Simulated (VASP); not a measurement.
# Cd2TeSe5 (C2) in VASP: single point with PBE

Aim: the single point of Cd2TeSe5 with PBE.

Everything below comes from runs of VASP 6.6.1. Logs are shortened: lines on timing, memory, paths and dates and some standing lists are left out, and cuts for length are marked.

**1. The cell of the first run**

The structure is monoclinic, space group C2 (No. 5). The conventional cell has a = 7.974 Å, b = 6.013 Å, c = 8.142 Å, α = 90.00°, β = 90.54°, γ = 90.00°. Within 3.6 Å of Cd (site symmetry 1) lie 5 Se at 2.75 to 3.02 Å and 1 Te at 2.92 Å. Te (site symmetry 2) has 4 Se at 2.90 to 3.01 Å and 2 Cd at 2.92 Å within 3.8 Å. Se (site symmetry 2) has 4 Se at 2.83 to 3.01 Å and 2 Cd at 2.85 Å within 3.7 Å. Within 3.8 Å of Se (site symmetry 2) lie 2 Se at 2.85 Å and 2 Cd at 2.87 Å and 2 Te at 3.01 Å. Within 3.6 Å of Se (site symmetry 2) lie 2 Cd at 2.75 Å and 4 Se at 2.82 to 3.01 Å. Within 3.7 Å of Se (site symmetry 1) lie 3 Se at 2.82 to 2.85 Å and 1 Te at 2.90 Å and 2 Cd at 2.99 to 3.02 Å.

The cell was built from a structure type or drawn by symmetry, and may not be a known phase.

**2. Single point, PBE**

Contents of INCAR:

```
PREC = Accurate
ENCUT = 500
EDIFF = 1E-6
ISMEAR = 0
SIGMA = 0.15
LREAL = False
LASPH = True
NELM = 120
ALGO = Normal
ISIF = 2
LWAVE = False
LCHARG = True
GGA = PE
LELF = True
LVHAR = True
NBANDS = 40
GGA_COMPAT = False
```

Contents of KPOINTS:

```
regular mesh
0
Gamma
  2 2 2
```

Contents of POSCAR:

```
Cd2TeSe5
1.0
    3.9867494003     -3.0066771844      0.0200658951
    3.9867494003      3.0066771844      0.0200658951
   -0.1176634238      0.0000000000      8.1408749202
Cd Te Se
2 1 5
Direct
    0.4864215170      1.0264546741      0.2578271531
   -0.0264546741      0.5135784830      0.7421728469
    0.2276827723      0.7723172277      0.0000000000
    0.2254838752      0.7745161248      0.5000000000
    0.7276537714      0.2723462286      0.0000000000
    0.7250819141      0.2749180859      0.5000000000
    0.4804215729      1.0252907687      0.7454617732
   -0.0252907687      0.5195784271      0.2545382268
```

Potentials or basis: VASP PAW PBE potentials, release 64 (Cd, Te, Se).

On the command line:

```sh
cat potpaw_PBE.64/Cd/POTCAR potpaw_PBE.64/Te/POTCAR potpaw_PBE.64/Se/POTCAR > POTCAR
mpirun -np 1 vasp_std > vasp.out
```

OUTCAR:

```text
PREC = Accurate
   ENCUT = 500
   EDIFF = 1E-6
   ISMEAR = 0
   LREAL = False
   LASPH = True
   NELM = 120
   ISIF = 2
   GGA = PE

 ion  position               nearest neighbor table
   1  0.486  0.026  0.258-   6 2.75   4 2.85   5 2.87   3 2.92   8 2.99   8 3.02
   2  0.974  0.514  0.742-   6 2.75   4 2.85   5 2.87   3 2.92   7 2.99   7 3.02
   3  0.228  0.772  0.000-   7 2.90   8 2.90   1 2.92   2 2.92   5 3.01   5 3.01
   4  0.225  0.775  0.500-   1 2.85   2 2.85
   5  0.728  0.272  0.000-   1 2.87   2 2.87   3 3.01   3 3.01
   6  0.725  0.275  0.500-   1 2.75   2 2.75
   7  0.480  0.025  0.745-   3 2.90   2 2.99   2 3.02
   8  0.975  0.520  0.255-   3 2.90   1 2.99   1 3.02

  LATTYP: Found a base centered monoclinic cell.
 ALAT       =     7.9735997946
 B/A-ratio  =     0.7541580370
 C/A-ratio  =     1.0210852569
 COS(beta)  =    -0.0094191626

  Lattice vectors:

 A1 = (   3.9867494003,  -3.0066771844,   0.0200658951)
 A2 = (   3.9867494003,   3.0066771844,   0.0200658951)
 A3 = (  -0.1176634238,   0.0000000000,   8.1408749202)

Analysis of symmetry for initial positions (statically):
=====================================================================
 Subroutine PRICEL returns:
 Original cell was already a primitive cell.

 Routine SETGRP: Setting up the symmetry group for a
 base centered monoclinic supercell.

 Subroutine GETGRP returns: Found  2 space group operations
 (whereof  2 operations were pure point group operations)
 out of a pool of  4 trial point group operations.

The static configuration has the point symmetry C_2 .

Analysis of symmetry for dynamics (positions and initial velocities):
=====================================================================
 Subroutine PRICEL returns:
 Original cell was already a primitive cell.

 Routine SETGRP: Setting up the symmetry group for a
 base centered monoclinic supercell.

 Subroutine GETGRP returns: Found  2 space group operations
 (whereof  2 operations were pure point group operations)
 out of a pool of  4 trial point group operations.

The dynamic configuration has the point symmetry C_2 .

 Subroutine INISYM returns: Found  2 space group operations
 (whereof  2 operations are pure point group operations),
 and found     1 'primitive' translations

----------------------------------------------------------------------------------------

                                     Primitive cell

  volume of cell :     195.1814

  direct lattice vectors                    reciprocal lattice vectors
     3.986749400 -3.006677184  0.020065895     0.125406335 -0.166296536  0.001812549
     3.986749400  3.006677184  0.020065895     0.125406335  0.166296536  0.001812549
    -0.117663424  0.000000000  8.140874920    -0.000618211  0.000000000  0.122827985

  length of vectors
     4.993463839  4.993463839  8.141725195     0.208289635  0.208289635  0.122829540

  position of ions in fractional coordinates (direct lattice)
     0.486421517  0.026454674  0.257827153
     0.973545326  0.513578483  0.742172847
     0.227682772  0.772317228  1.000000000
     0.225483875  0.774516125  0.500000000
     0.727653771  0.272346229  1.000000000
     0.725081914  0.274918086  0.500000000
     0.480421573  0.025290769  0.745461773
     0.974709231  0.519578427  0.254538227

  ion indices of the primitive-cell ions
   primitive index   ion index
                 1           1
                 2           2
                 3           3
                 4           4
                 5           5
                 6           6
                 7           7
                 8           8

----------------------------------------------------------------------------------------

 KPOINTS: regular mesh

Automatic generation of k-mesh.
 Grid dimensions read from file:
 generate k-points for:    2    2    2

 Generating k-lattice:

  Cartesian coordinates                     Fractional coordinates (reciprocal lattice)
     0.062703167 -0.083148268  0.000906275     0.500000000 -0.000000000  0.000000000
     0.062703167  0.083148268  0.000906275    -0.000000000  0.500000000  0.000000000
    -0.000309106  0.000000000  0.061413992    -0.000000000 -0.000000000  0.500000000

  Length of vectors
     0.104144817  0.104144817  0.061414770

  Shift w.r.t. Gamma in fractional coordinates (k-lattice)
     0.000000000  0.000000000  0.000000000

 Subroutine IBZKPT returns following result:
 ===========================================

 Found      6 irreducible k-points:

 Following reciprocal coordinates:
            Coordinates               Weight
  0.000000  0.000000  0.000000      1.000000
  0.500000 -0.000000 -0.000000      2.000000
  0.500000  0.500000 -0.000000      1.000000
  0.000000  0.000000  0.500000      1.000000
  0.500000 -0.000000  0.500000      2.000000
  0.500000  0.500000  0.500000      1.000000
   k-points           NKPTS =      6   k-points in BZ     NKDIM =      6   number of bands    NBANDS=     40
   number of dos      NEDOS =    301   number of ions     NIONS =      8
   total plane-waves  NPLWV =  77760
   dimension x,y,z NGX =    36 NGY =   36 NGZ =   60
   dimension x,y,z NGXF=    72 NGYF=   72 NGZF=  120
   ions per type =               2   1   5
   NGX,Y,Z   is equivalent  to a cutoff of  11.99, 11.99, 12.25 a.u.
   NGXF,Y,Z  is equivalent  to a cutoff of  23.97, 23.97, 24.50 a.u.
 SYSTEM =  unknown system
   PREC   = accura    normal or accurate (medium, high low for compatibility)
   ISTART =      0    job   : 0-new  1-cont  2-samecut
   ICHARG =      2    charge: 1-file 2-atom 10-const
   ISPIN  =      1    spin polarized calculation?
   LNONCOLLINEAR =      F non collinear calculations
   LSORBIT =      F    spin-orbit coupling
   LASPH  =      T    aspherical Exc in radial PAW
   ENCUT  =  500.0 eV  36.75 Ry    6.06 a.u.   9.10  9.10 14.84*2*pi/ulx,y,z
   NELM   =    120;   NELMIN=  2; NELMDL= -5     # of ELM steps
   EDIFF  = 0.1E-05   stopping-criterion for ELM
   LREAL  =      F    real-space projection
   EDIFFG = 0.1E-04   stopping-criterion for IOM
   NSW    =      0    number of steps for IOM
   IBRION =     -1    ionic relax: 0-MD 1-quasi-New 2-CG
   NFREE  =      0    steps in history (QN), initial steepest desc. (CG)
   ISIF   =      2    stress and relaxation
   ISYM   =      2    0-nonsym 1-usesym 2-fastsym
   POTIM  = 0.5000    time-step for ionic-motion
   TEBEG  =    0.0;   TEEND  =   0.0 temperature during run
   PSTRESS=    0.0 pullay stress
   NELECT =      60.0000    total number of electrons
   NUPDOWN=      -1.0000    fix difference up-down
   EMIN   =  10.00;   EMAX   =-10.00  energy-range for DOS
   EFERMI =   0.00;   METHOD = LEGACY
   ISMEAR =     0;   SIGMA  =   0.15  broadening in eV -4-tet -1-fermi 0-gaus
   EFERMI_NEDOS =   21; number of points for ismear=-14 and -15
   IALGO  =     38    algorithm
   IMIX   =      4    mixing-type and parameters
     AMIX     =   0.40;   BMIX     =  1.00
     AMIX_MAG =   1.60;   BMIX_MAG =  1.00
  volume/ion in A,a.u.               =      24.40       164.64
  Fermi-wavevector in a.u.,A,eV,Ry     =   1.104873  2.087908 16.609242  1.220745
  Thomas-Fermi vector in A             =   2.241352
   LORBIT       =      0    0 simple, 1 ext, 2 COOP (PROOUT), +10 PAW based schemes
   GGA     = PE    functional components
   LHFCALC =     F    Hartree Fock is set to
   AEXX    =    0.0000 exact exchange contribution
   IVDW    =     0    specifies the selected vdW correction
   LEPSILON=     F    determine dielectric tensor
   LRPA    =     F    only Hartree local field effects (RPA)
 non-spin polarized calculation
 Gauss-broadening in eV      SIGMA  =   0.15
  energy-cutoff  :      500.00
  volume of cell :      195.18
 maximum number of plane-waves:      4974
   NGX = 19   NGY = 19   NGZ = 29

 number of electron      59.9999998 magnetization

 Free energy of the ion-electron system (eV)
  ---------------------------------------------------
  ext. energy  EPLUGINS =         0.00000000
  ---------------------------------------------------
  free energy    TOTEN  =       -24.03764207 eV

  energy without entropy =      -23.99742773  energy(sigma->0) =      -24.01753490

 E-fermi :   3.7444     XC(G=0):  -9.8626

 val. band max:        3.7213709812   @ k =   0.5000  -0.0000   0.5000
 cond. band min:       3.8190300388   @ k =   0.5000   0.5000  -0.0000
 fundamental gap:      0.0976590576
 Fermi energy:         3.7444195614

 k-point     1 :       0.0000    0.0000    0.0000
  band No.  band energies     occupation
      1     -10.7710      2.00000
      2      -9.4579      2.00000
      3      -9.3034      2.00000
      4      -8.1634      2.00000
      5      -7.7308      2.00000
      6      -6.6143      2.00000
[... 32 lines left out ...]
     39       7.9791      0.00000
     40       8.0507      0.00000

 k-point     2 :       0.5000   -0.0000   -0.0000
  band No.  band energies     occupation
      1     -10.0571      2.00000
      2      -9.8583      2.00000
      3      -8.9816      2.00000
      4      -8.4276      2.00000
      5      -8.0770      2.00000
      6      -7.1020      2.00000
[... 32 lines left out ...]
     39       9.7485      0.00000
     40       9.8668      0.00000

 k-point     3 :       0.5000    0.5000   -0.0000
  band No.  band energies     occupation
      1      -9.8710      2.00000
      2      -9.5400      2.00000
      3      -9.2932      2.00000
      4      -9.0508      2.00000
      5      -7.7563      2.00000
      6      -6.4561      2.00000
[... 32 lines left out ...]
     39       9.4730      0.00000
     40      10.3087      0.00000

 k-point     4 :       0.0000    0.0000    0.5000
  band No.  band energies     occupation
      1     -10.5129      2.00000
      2     -10.2470      2.00000
      3      -8.2902      2.00000
      4      -8.2453      2.00000
      5      -8.1211      2.00000
      6      -6.6607      2.00000
[... 32 lines left out ...]
     39       8.8766      0.00000
     40       9.0821      0.00000

 k-point     5 :       0.5000   -0.0000    0.5000
  band No.  band energies     occupation
      1      -9.9492      2.00000
      2      -9.8772      2.00000
      3      -9.0969      2.00000
      4      -8.6915      2.00000
      5      -7.8495      2.00000
      6      -6.9305      2.00000
[... 32 lines left out ...]
     39       8.7794      0.00000
     40       8.9145      0.00000

 k-point     6 :       0.5000    0.5000    0.5000
  band No.  band energies     occupation
      1      -9.6918      2.00000
      2      -9.6002      2.00000
      3      -9.5279      2.00000
      4      -8.9490      2.00000
      5      -7.6972      2.00000
      6      -6.5978      2.00000
[... 32 lines left out ...]
     39      10.1980      0.00000
     40      10.2133      0.00000

------------------------ aborting loop because EDIFF is reached ----------------------------------------

  FORCE on cell =-STRESS in cart. coord.  units (eV):
  Direction    XX          YY          ZZ          XY          YZ          ZX
  --------------------------------------------------------------------------------------
  -------------------------------------------------------------------------------------
  Total       -0.4048426     -0.3864375     -0.4337986      0.0000000      0.0000000      0.1388144
  in kB       -3.3232143     -3.1721330     -3.5609047      0.0000000      0.0000000      1.1394802
  external PRESSURE =      -3.3520840 kB  Pullay stress =       0.0000000 kB

 VOLUME and BASIS-vectors are now :
 -----------------------------------------------------------------------------
  energy-cutoff  :      500.00
  volume of cell :      195.18
      direct lattice vectors                 reciprocal lattice vectors
     3.986749400 -3.006677184  0.020065895     0.125406335 -0.166296536  0.001812549
     3.986749400  3.006677184  0.020065895     0.125406335  0.166296536  0.001812549
    -0.117663424  0.000000000  8.140874920    -0.000618211  0.000000000  0.122827985

 POSITION                                       TOTAL-FORCE (eV/Angst)
 -----------------------------------------------------------------------------------
      2.01437     -1.38297      2.10923        -0.004489      0.007489      0.023180
      5.84146     -1.38297      6.07178         0.004489      0.007489     -0.023180
      3.98675      1.63754      0.02007         0.000000      0.001309      0.000000
      3.92792      1.65076      4.09050        -0.000000     -0.008680      0.000000
      3.98675     -1.36896      0.02007        -0.000000      0.004008      0.000000
      3.92792     -1.35350      4.09050         0.000000     -0.017519      0.000000
      1.92843     -1.36843      6.07886        -0.030103      0.002953     -0.007958
      5.92740     -1.36843      2.10215         0.030103      0.002953      0.007958
 -----------------------------------------------------------------------------------
    total drift:                                0.000000     -0.000346      0.000000

  FREE ENERGIE OF THE ION-ELECTRON SYSTEM (eV)
  ---------------------------------------------------
  free  energy   TOTEN  =       -24.0376420692 eV

  energy  without entropy=      -23.9974277341  energy(sigma->0) =      -24.01753490
```

Wall time 29 s (1 thread of Intel Xeon Platinum 8488C (Sapphire Rapids), shared host); peak memory 0.27 GiB.

Results:

- Free energy: -24.0376 eV
- Pressure: -0.3 GPa
- Largest force: 0.031 eV/Å
- Band gap on the k mesh: zero (bands 30 and 31 overlap by 1.65 eV)

Forces in eV/Å, atoms in the order of the input:
```
Cd  -0.004  0.007  0.023
Cd   0.004  0.007 -0.023
Te   0.000  0.001  0.000
Se   0.000 -0.009  0.000
Se   0.000  0.004  0.000
Se   0.000 -0.018  0.000
Se  -0.030  0.003 -0.008
Se   0.030  0.003  0.008
```

Caveat: the k points lie up to 0.65 Å⁻¹ apart, too coarse for converged energies and pressures of a metal; spin-orbit coupling is left out, which moves the levels of the heavy elements.
